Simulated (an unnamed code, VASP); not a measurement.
HfSeS: VASP beside the unnamed code

Contents of INCAR:

```
PREC = Accurate
ENCUT = 400
EDIFF = 1E-6
ISMEAR = 0
SIGMA = 0.05
LREAL = F
LASPH = T
NELM = 120
ALGO = Normal
ISIF = 2
LWAVE = F
LCHARG = F
GGA = PS
NBANDS = 18
GGA_COMPAT = F
NELMDL = -8
```

Contents of KPOINTS:

```
regular mesh
0
Gamma
  8 8 1
```

The input POSCAR:

```
HfSeS
1.0
    3.7020407655      0.0000000000      0.0000000000
   -1.8510203828      3.2060613488      0.0000000000
    0.0000000000      0.0000000000     17.9724983246
Hf Se S
1 1 1
Direct
    0.0000000000      0.0000000000      0.4932143143
    0.3333333300      0.6666666700      0.5826957500
    0.6666666700      0.3333333300      0.4173042500
```

Input for the unnamed code:

```yaml
crystal:
  lattice:
    - [3.7020407655, 0.0, 0.0]
    - [-1.8510203828, 3.2060613488, 0.0]
    - [0.0, 0.0, 17.9724983246]
  atoms:
    - { symbol: Hf, position: [0.0, 0.0, 0.4932143143] }
    - { symbol: Se, position: [0.33333333, 0.66666667, 0.58269575] }
    - { symbol: S, position: [0.66666667, 0.33333333, 0.41730425] }
hamiltonian:
  xc: pbesol
  pseudopotentials:
    kind: all_electron
    lapw:
      basis_error: 0.0001
      muffin_tin_radii: { Hf: 1.259, Se: 1.08, S: 0.99 }
kpoints:
  mp_grid: { grid: [8, 8, 1] }
scf:
  occupations: { method: gaussian, width: 0.05 }
  convergence: { dr2_threshold: 1.0e-09 }
output:
  eigenvalues: true
  forces: true
```

Alike in both runs: task single point; functional PBEsol; k mesh 8 × 8 × 1; occupations gaussian, width 0.05 eV; no spin polarisation.

```csv
,VASP,unnamed code
version,VASP 6.6.1,unnamed code
potentials or method,"VASP PAW PBE potentials, release 64 (Hf_pv, Se, S), cutoff 400 eV","all-electron LAPW, scalar-relativistic"
```

The unnamed code gave:

```
gap on the k mesh at the Fermi level (eV) : 0.80
least direct gap on the mesh (eV)         : 1.55
rms of the force components (eV/Å)        : 0.032
```

**Question.** Which values does VASP return?

**Answer.** gap on the k mesh at the Fermi level (eV): 0.81; least direct gap on the mesh (eV): 1.56; rms of the force components (eV/Å): 0.042.

VASP's potentials were made for PBE, not for PBEsol. Atom by atom the forces differ by 0.020 eV/Å (rms over components). The unnamed code ran all-electron here, and VASP with PAW potentials.

Neither program's run includes spin-orbit coupling.

How long it took:

- unnamed code: 82 s of wall time on 4 threads of an Intel Xeon at 2.7 GHz, started by `dft run input.yaml --threads 4 --pin off --max-ram 10240MiB --backend cpu --events-out ev --progress --plain --runs-dir out`.

Each run was timed once on a shared host, so it is rough. A time includes anything else that the run computed. The unnamed code was a development build. These times show the scale of the cost.
